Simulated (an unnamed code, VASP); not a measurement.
## One calculation of Hf, two programs

```
Hf
1.0
     9.61694    0.00000    0.00000
    -4.80847    8.32851    0.00000
     0.00000    0.00000   10.12154
Hf
36
Cartesian
  0.0000 1.8508 1.2652
  1.6028 0.9254 3.7956
  0.0000 1.8508 6.3260
  1.6028 0.9254 8.8564
  -1.6028 4.6270 1.2652
  0.0000 3.7016 3.7956
  -1.6028 4.6270 6.3260
  0.0000 3.7016 8.8564
  -3.2056 7.4031 1.2652
  -1.6028 6.4777 3.7956
  -3.2056 7.4031 6.3260
  -1.6028 6.4777 8.8564
  3.2056 1.8508 1.2652
  4.8085 0.9254 3.7956
  3.2056 1.8508 6.3260
  4.8085 0.9254 8.8564
  1.6028 4.6270 1.2652
  3.2056 3.7016 3.7956
  1.6028 4.6270 6.3260
  3.2056 3.7016 8.8564
  0.0000 7.4031 1.2652
  1.6028 6.4777 3.7956
  0.0000 7.4031 6.3260
  1.6028 6.4777 8.8564
  6.4113 1.8508 1.2652
  8.0141 0.9254 3.7956
  6.4113 1.8508 6.3260
  8.0141 0.9254 8.8564
  4.8085 4.6270 1.2652
  6.4113 3.7016 3.7956
  4.8085 4.6270 6.3260
  6.4113 3.7016 8.8564
  3.2056 7.4031 1.2652
  4.8085 6.4777 3.7956
  3.2056 7.4031 6.3260
  4.8085 6.4777 8.8564
```

Alike in both runs: task single point; functional PBE; k mesh 3 × 3 × 3; occupations methfessel-paxton of order 1, width 0.1 eV; no spin polarisation.

|  | VASP | unnamed code |
| --- | --- | --- |
| version | VASP 6.6.1 | unnamed code |
| potentials or method | VASP PAW PBE potentials, release 64 (Hf_pv) | plane-wave PAW DFT |
| plane-wave cutoff (eV) | 520 | 420 |
| valence electrons in the cell | 360 | 936 |

The unnamed code gave:

| Quantity | Value |
| --- | --- |
| pressure (GPa) | 0.0 |
| traceless stress, the component that is largest in VASP (GPa) | 0.10 |

Estimate VASP's values.

pressure (GPa): -0.5; traceless stress, the component that is largest in VASP (GPa): 0.05.

With one functional, cell and mesh, what is left measures potentials, basis and numerics. VASP's potentials hold 360 valence electrons a cell and the unnamed code's 936, so a difference there can come from the potentials and not from the codes.

Spin-orbit coupling is off throughout.

Run times:

|  | VASP | unnamed code |
| --- | --- | --- |
| wall time | not given | 10 s |
| run on | 1 MPI rank | 2 threads |
| processor | AMD EPYC 7R13 (Zen 3) | AMD EPYC 7R13 (Zen 3) |
| GPUs | 1 NVIDIA H100 GPU | 1 NVIDIA H100 GPU |
| launch command | `mpirun -np 1 vasp_std > vasp.out` | not recorded |

Each run was timed once on a host shared with other jobs, which can slow it. A run may also have computed things that aren't shown. The unnamed code was a development build.
